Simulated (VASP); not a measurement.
# KTaO3 (Pm-3m) in VASP: single point with PBE

Aim: the single point of KTaO3 with PBE.

Everything below comes from runs of VASP 6.6.1. Logs are shortened: lines on timing, memory, paths and dates and some standing lists are left out, and cuts for length are marked.

## 1. The cell of the first run

Symmetry: Pm-3m, No. 221, cubic system. Conventional cell: a = 4.024 Å, b = 4.024 Å, c = 4.024 Å, α = 90.00°, β = 90.00°, γ = 90.00°. Within 3.7 Å of K (site symmetry m-3m) lie 12 O at 2.85 Å and 8 Ta at 3.49 Å. Within 2.7 Å of Ta (site symmetry m-3m) lie 6 O at 2.01 Å. Within 2.7 Å of O (site symmetry 4/mmm) lie 2 Ta at 2.01 Å.

## 2. Single point, PBE

The input, INCAR:

```
SYSTEM = KTaO3
  PREC = Accurate
  ENCUT = 600
  EDIFF = 1E-6
  ISMEAR = 0
  SIGMA = 0.02
  LREAL = .False.
  LASPH = .True.
  NELM = 120
  ALGO = Normal
  ISIF = 2
  LWAVE = .False.
  LCHARG = .False.
  GGA = PE
  NBANDS = 27
  GGA_COMPAT = .False.
```

The input, KPOINTS:

```
regular mesh
0
Gamma
  8 8 8
  0 0 0
```

The input, POSCAR:

```
KTaO3
1.0
    4.0243579231      0.0000000000      0.0000000000
    0.0000000000      4.0243579231      0.0000000000
    0.0000000000      0.0000000000      4.0243579231
K Ta O
1 1 3
Direct
    0.5000000000      0.5000000000      0.5000000000
    0.0000000000      0.0000000000      0.0000000000
    0.5000000000      0.0000000000      0.0000000000
    0.0000000000      0.5000000000      0.0000000000
    0.0000000000      0.0000000000      0.5000000000
```

Potentials or basis: VASP PAW PBE potentials, release 64 (K_sv, Ta_pv, O).

On the command line:

```
$ cat potpaw_PBE.64/K_sv/POTCAR potpaw_PBE.64/Ta_pv/POTCAR potpaw_PBE.64/O/POTCAR > POTCAR
$ mpirun -np 1 vasp_std > vasp.out
```

OUTCAR:

```text
SYSTEM = KTaO3
   PREC = Accurate
   ENCUT = 600
   EDIFF = 1E-6
   ISMEAR = 0
   LREAL = .False.
   LASPH = .True.
   NELM = 120
   ISIF = 2
   GGA = PE

 ion  position               nearest neighbor table
   1  0.500  0.500  0.500-   3 2.85   4 2.85   5 2.85   3 2.85   4 2.85   3 2.85   5 2.85   3 2.85
                             4 2.85   5 2.85   4 2.85   5 2.85   2 3.49   2 3.49   2 3.49   2 3.49
   2  0.000  0.000  0.000-   3 2.01   4 2.01   5 2.01   5 2.01   4 2.01   3 2.01   1 3.49   1 3.49
                             1 3.49   1 3.49   1 3.49   1 3.49   1 3.49   1 3.49
   3  0.500  0.000  0.000-   2 2.01   2 2.01   1 2.85   1 2.85   1 2.85   1 2.85
   4  0.000  0.500  0.000-   2 2.01   2 2.01   1 2.85   1 2.85   1 2.85   1 2.85
   5  0.000  0.000  0.500-   2 2.01   2 2.01   1 2.85   1 2.85   1 2.85   1 2.85

  LATTYP: Found a simple cubic cell.
 ALAT       =     4.0243579231

  Lattice vectors:

 A1 = (   4.0243579231,   0.0000000000,   0.0000000000)
 A2 = (   0.0000000000,   4.0243579231,   0.0000000000)
 A3 = (   0.0000000000,   0.0000000000,   4.0243579231)

Analysis of symmetry for initial positions (statically):
=====================================================================
 Subroutine PRICEL returns:
 Original cell was already a primitive cell.

 Routine SETGRP: Setting up the symmetry group for a
 simple cubic supercell.

 Subroutine GETGRP returns: Found 48 space group operations
 (whereof 48 operations were pure point group operations)
 out of a pool of 48 trial point group operations.

The static configuration has the point symmetry O_h .

Analysis of symmetry for dynamics (positions and initial velocities):
=====================================================================
 Subroutine PRICEL returns:
 Original cell was already a primitive cell.

 Routine SETGRP: Setting up the symmetry group for a
 simple cubic supercell.

 Subroutine GETGRP returns: Found 48 space group operations
 (whereof 48 operations were pure point group operations)
 out of a pool of 48 trial point group operations.

The dynamic configuration has the point symmetry O_h .

 Subroutine INISYM returns: Found 48 space group operations
 (whereof 48 operations are pure point group operations),
 and found     1 'primitive' translations

----------------------------------------------------------------------------------------

                                     Primitive cell

  volume of cell :      65.1763

  direct lattice vectors                    reciprocal lattice vectors
     4.024357923  0.000000000  0.000000000     0.248486844  0.000000000  0.000000000
     0.000000000  4.024357923  0.000000000     0.000000000  0.248486844  0.000000000
     0.000000000  0.000000000  4.024357923     0.000000000  0.000000000  0.248486844

  length of vectors
     4.024357923  4.024357923  4.024357923     0.248486844  0.248486844  0.248486844

  position of ions in fractional coordinates (direct lattice)
     0.500000000  0.500000000  0.500000000
     0.000000000  0.000000000  0.000000000
     0.500000000  0.000000000  0.000000000
     0.000000000  0.500000000  0.000000000
     0.000000000  0.000000000  0.500000000

  ion indices of the primitive-cell ions
   primitive index   ion index
                 1           1
                 2           2
                 3           3
                 4           4
                 5           5

----------------------------------------------------------------------------------------

 KPOINTS: regular mesh

Automatic generation of k-mesh.
 Grid dimensions read from file:
 generate k-points for:    8    8    8

 Generating k-lattice:

  Cartesian coordinates                     Fractional coordinates (reciprocal lattice)
     0.031060856  0.000000000  0.000000000     0.125000000  0.000000000  0.000000000
     0.000000000  0.031060856  0.000000000     0.000000000  0.125000000  0.000000000
     0.000000000  0.000000000  0.031060856     0.000000000  0.000000000  0.125000000

  Length of vectors
     0.031060856  0.031060856  0.031060856

  Shift w.r.t. Gamma in fractional coordinates (k-lattice)
     0.000000000  0.000000000  0.000000000

 Subroutine IBZKPT returns following result:
 ===========================================

 Found     35 irreducible k-points:

 Following reciprocal coordinates:
            Coordinates               Weight
  0.000000  0.000000  0.000000      1.000000
  0.125000  0.000000  0.000000      6.000000
  0.250000  0.000000  0.000000      6.000000
  0.375000  0.000000  0.000000      6.000000
  0.500000  0.000000  0.000000      3.000000
  0.125000  0.125000  0.000000     12.000000
[... 16 lines left out ...]
  0.375000  0.375000  0.125000     24.000000
  0.500000  0.375000  0.125000     24.000000
 [... further k-points ...]
   k-points           NKPTS =     35   k-points in BZ     NKDIM =     35   number of bands    NBANDS=     27
   number of dos      NEDOS =    301   number of ions     NIONS =      5
   total plane-waves  NPLWV =  32768
   dimension x,y,z NGX =    32 NGY =   32 NGZ =   32
   dimension x,y,z NGXF=    64 NGYF=   64 NGZF=   64
   ions per type =               1   1   3
   NGX,Y,Z   is equivalent  to a cutoff of  13.22, 13.22, 13.22 a.u.
   NGXF,Y,Z  is equivalent  to a cutoff of  26.44, 26.44, 26.44 a.u.
 SYSTEM =  KTaO3
   PREC   = accura    normal or accurate (medium, high low for compatibility)
   ISTART =      0    job   : 0-new  1-cont  2-samecut
   ICHARG =      2    charge: 1-file 2-atom 10-const
   ISPIN  =      1    spin polarized calculation?
   LNONCOLLINEAR =      F non collinear calculations
   LSORBIT =      F    spin-orbit coupling
   LASPH  =      T    aspherical Exc in radial PAW
   ENCUT  =  600.0 eV  44.10 Ry    6.64 a.u.   8.04  8.04  8.04*2*pi/ulx,y,z
   NELM   =    120;   NELMIN=  2; NELMDL= -5     # of ELM steps
   EDIFF  = 0.1E-05   stopping-criterion for ELM
   LREAL  =      F    real-space projection
   EDIFFG = 0.1E-04   stopping-criterion for IOM
   NSW    =      0    number of steps for IOM
   IBRION =     -1    ionic relax: 0-MD 1-quasi-New 2-CG
   NFREE  =      0    steps in history (QN), initial steepest desc. (CG)
   ISIF   =      2    stress and relaxation
   ISYM   =      2    0-nonsym 1-usesym 2-fastsym
   POTIM  = 0.5000    time-step for ionic-motion
   TEBEG  =    0.0;   TEEND  =   0.0 temperature during run
   PSTRESS=    0.0 pullay stress
   NELECT =      38.0000    total number of electrons
   NUPDOWN=      -1.0000    fix difference up-down
   EMIN   =  10.00;   EMAX   =-10.00  energy-range for DOS
   EFERMI =   0.00;   METHOD = LEGACY
   ISMEAR =     0;   SIGMA  =   0.02  broadening in eV -4-tet -1-fermi 0-gaus
   EFERMI_NEDOS =   21; number of points for ismear=-14 and -15
   IALGO  =     38    algorithm
   IMIX   =      4    mixing-type and parameters
     AMIX     =   0.40;   BMIX     =  1.00
     AMIX_MAG =   1.60;   BMIX_MAG =  1.00
  volume/ion in A,a.u.               =      13.04        87.97
  Fermi-wavevector in a.u.,A,eV,Ry     =   1.367643  2.584471 25.448983  1.870448
  Thomas-Fermi vector in A             =   2.493677
   LORBIT       =      0    0 simple, 1 ext, 2 COOP (PROOUT), +10 PAW based schemes
   GGA     = PE    functional components
   LHFCALC =     F    Hartree Fock is set to
   AEXX    =    0.0000 exact exchange contribution
   IVDW    =     0    specifies the selected vdW correction
   LEPSILON=     F    determine dielectric tensor
   LRPA    =     F    only Hartree local field effects (RPA)
 non-spin polarized calculation
 Gauss-broadening in eV      SIGMA  =   0.02
  energy-cutoff  :      600.00
  volume of cell :       65.18
 maximum number of plane-waves:      2216
   NGX = 17   NGY = 17   NGZ = 17

 number of electron      38.0000006 magnetization

 Free energy of the ion-electron system (eV)
  ---------------------------------------------------
  ext. energy  EPLUGINS =         0.00000000
  ---------------------------------------------------
  free energy    TOTEN  =       -41.07551367 eV

  energy without entropy =      -41.07551367  energy(sigma->0) =      -41.07551367

 E-fermi :   1.7872     XC(G=0): -10.7337

 val. band max:        1.6174596864   @ k =   0.5000   0.5000   0.5000
 cond. band min:       3.7343667354   @ k =   0.0000   0.0000   0.0000
 fundamental gap:      2.1169070489
 Fermi energy:         1.7871813261

 k-point     1 :       0.0000    0.0000    0.0000
  band No.  band energies     occupation
      1     -32.6275      2.00000
      2     -32.6275      2.00000
      3     -32.6275      2.00000
      4     -25.7275      2.00000
      5     -15.8362      2.00000
      6     -15.1385      2.00000
[... 19 lines left out ...]
     26       9.6842      0.00000
     27       9.6842      0.00000

 k-point     2 :       0.1250    0.0000    0.0000
  band No.  band energies     occupation
      1     -32.6392      2.00000
      2     -32.6270      2.00000
      3     -32.6270      2.00000
      4     -25.7240      2.00000
      5     -15.7915      2.00000
      6     -15.1355      2.00000
[... 19 lines left out ...]
     26       9.8744      0.00000
     27       9.9009      0.00000

 k-point     3 :       0.2500    0.0000    0.0000
  band No.  band energies     occupation
      1     -32.6673      2.00000
      2     -32.6260      2.00000
      3     -32.6260      2.00000
      4     -25.7156      2.00000
      5     -15.7330      2.00000
      6     -15.1281      2.00000
[... 19 lines left out ...]
     26      10.3507      0.00000
     27      10.6375      0.00000

 k-point     4 :       0.3750    0.0000    0.0000
  band No.  band energies     occupation
      1     -32.6950      2.00000
      2     -32.6249      2.00000
      3     -32.6249      2.00000
      4     -25.7072      2.00000
      5     -15.7195      2.00000
      6     -15.1207      2.00000
[... 19 lines left out ...]
     26      10.8575      0.00000
     27      11.8695      0.00000
[... 516 lines left out ...]
      4     -25.6955      2.00000
      5     -15.3588      2.00000
      6     -14.8200      2.00000
[... 19 lines left out ...]
     26      11.7686      0.00000
     27      12.1495      0.00000

 k-point    23 :       0.3750    0.3750    0.1250
  band No.  band energies     occupation
      1     -32.6915      2.00000
      2     -32.6912      2.00000
      3     -32.6340      2.00000
      4     -25.6930      2.00000
      5     -15.2805      2.00000
      6     -14.5343      2.00000
[... 19 lines left out ...]
     26      12.0903      0.00000
     27      12.2967      0.00000

 k-point    24 :       0.5000    0.3750    0.1250
  band No.  band energies     occupation
      1     -32.7027      2.00000
      2     -32.6908      2.00000
      3     -32.6335      2.00000
      4     -25.6909      2.00000
      5     -15.2571      2.00000
      6     -14.5142      2.00000
[... 19 lines left out ...]
     26      12.2600      0.00000
     27      12.2724      0.00000

 [... further k-points ...]

------------------------ aborting loop because EDIFF is reached ----------------------------------------

  FORCE on cell =-STRESS in cart. coord.  units (eV):
  Direction    XX          YY          ZZ          XY          YZ          ZX
  --------------------------------------------------------------------------------------
  -------------------------------------------------------------------------------------
  Total        0.1718122      0.1718122      0.1718122      0.0000000     -0.0000000     -0.0000000
  in kB        4.2235232      4.2235232      4.2235232      0.0000000     -0.0000000     -0.0000000
  external PRESSURE =       4.2235232 kB  Pullay stress =       0.0000000 kB

 VOLUME and BASIS-vectors are now :
 -----------------------------------------------------------------------------
  energy-cutoff  :      600.00
  volume of cell :       65.18
      direct lattice vectors                 reciprocal lattice vectors
     4.024357923  0.000000000  0.000000000     0.248486844  0.000000000  0.000000000
     0.000000000  4.024357923  0.000000000     0.000000000  0.248486844  0.000000000
     0.000000000  0.000000000  4.024357923     0.000000000  0.000000000  0.248486844

 POSITION                                       TOTAL-FORCE (eV/Angst)
 -----------------------------------------------------------------------------------
      2.01218      2.01218      2.01218         0.000000      0.000000      0.000000
      0.00000      0.00000      0.00000         0.000000      0.000000      0.000000
      2.01218      0.00000      0.00000         0.000000      0.000000      0.000000
      0.00000      2.01218      0.00000         0.000000      0.000000      0.000000
      0.00000      0.00000      2.01218         0.000000      0.000000      0.000000
 -----------------------------------------------------------------------------------
    total drift:                                0.000000      0.000000     -0.000000

  FREE ENERGIE OF THE ION-ELECTRON SYSTEM (eV)
  ---------------------------------------------------
  free  energy   TOTEN  =       -41.0755136733 eV

  energy  without entropy=      -41.0755136733  energy(sigma->0) =      -41.07551367
```

It took 78 s on 1 thread of Intel Xeon 8481C, shared host; peak memory 0.22 GiB.

What came out:

* Free energy: -41.0755 eV
* Pressure: 0.4 GPa
* Band gap on the k mesh: 2.12 eV (least direct gap 2.75 eV)

Caveat: spin-orbit coupling is left out, which moves the levels of the heavy elements.
